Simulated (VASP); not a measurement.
A run of VASP 6.6.1 is set up as follows.

INCAR

```
SYSTEM = TaSi31
ALGO = Normal ; EDIFF = 1E-6
EDIFFG = -0.03 ; ENCUT = 520
GGA = PS ; IBRION = 2
ISIF = 2 ; ISMEAR = 0
KPAR = 2 ; LASPH = .True.
LCHARG = .False. ; LREAL = Auto
LWAVE = .False. ; NELECT = 134.0
NELM = 100 ; NSW = 60
PREC = Accurate ; SIGMA = 0.02
```

Contents of KPOINTS:

```
Automatic mesh
0
Gamma
  2 2 2
  0.5 0.5 0.5
```

Contents of POSCAR:

```
TaSi31
1.0
    5.4338340902     -5.4338340902      5.4338340902
   -5.4338340902      5.4338340902      5.4338340902
   -5.4338340902     -5.4338340902     -5.4338340902
Ta Si
1 31
Direct
    0.2500000000      0.0000000000      0.5000000000
    0.5013594475      0.0000000000      0.2465934038
    0.7500000000      0.0000000000      0.0000000000
   -0.0034065962      0.2513594475      0.5000000000
    0.2500000000      0.2513594475      0.2465934038
   -0.0034065962      0.0000000000      0.7513594475
    0.7500000000      0.5000000000      0.5000000000
    0.5034065962      0.2534065962      0.0047660436
    0.7547660436      0.2534065962      0.7534065962
   -0.0013594475      0.4952339564      0.2486405525
    0.5013594475      0.7465934038      0.5000000000
    0.2500000000      0.5000000000      0.0000000000
    0.7452339564      0.7486405525      0.2486405525
    0.5034065962      0.5047660436      0.7534065962
   -0.0013594475      0.7486405525     -0.0047660436
    0.2500000000      0.7465934038      0.7513594475
    0.2500000000      0.0000000000      0.7641778501
    0.5141778501      0.0000000000      0.5000000000
    0.7508235274      0.0000000000      0.2487090799
    0.0021144475      0.2512909201      0.7512909201
    0.2500000000      0.2641778501      0.5000000000
   -0.0012909201      0.0000000000      0.0008235274
    0.7491764726      0.4991764726      0.7478855525
    0.5012909201      0.2512909201      0.2521144475
    0.7491764726      0.2478855525     -0.0008235274
   -0.0012909201      0.5008235274      0.5000000000
    0.5012909201      0.7521144475      0.7512909201
    0.2500000000      0.5008235274      0.2487090799
    0.7508235274      0.7487090799      0.5000000000
    0.4978855525      0.4991764726     -0.0008235274
   -0.0141778501      0.7358221499      0.2358221499
    0.2500000000      0.7487090799      0.0008235274
```

Potentials or basis: VASP PAW PBE potentials, release 64 (Ta_pv, Si).

Launch:

```sh
$ cat potpaw_PBE.64/Ta_pv/POTCAR potpaw_PBE.64/Si/POTCAR > POTCAR
$ mpirun -np 4 vasp_std > vasp.out
```

(1) Estimate the energy gained by relaxing.

## Answers

(1) 0.3 meV/atom.

Caveat: the cell carries a net charge on a neutralising background, which shifts energy and pressure.

The PBEsol relaxation behind this (32 atoms in its input) took 2.3 min on 4 MPI ranks of Intel Xeon 6975P-C (Granite Rapids). The host was shared with other jobs.
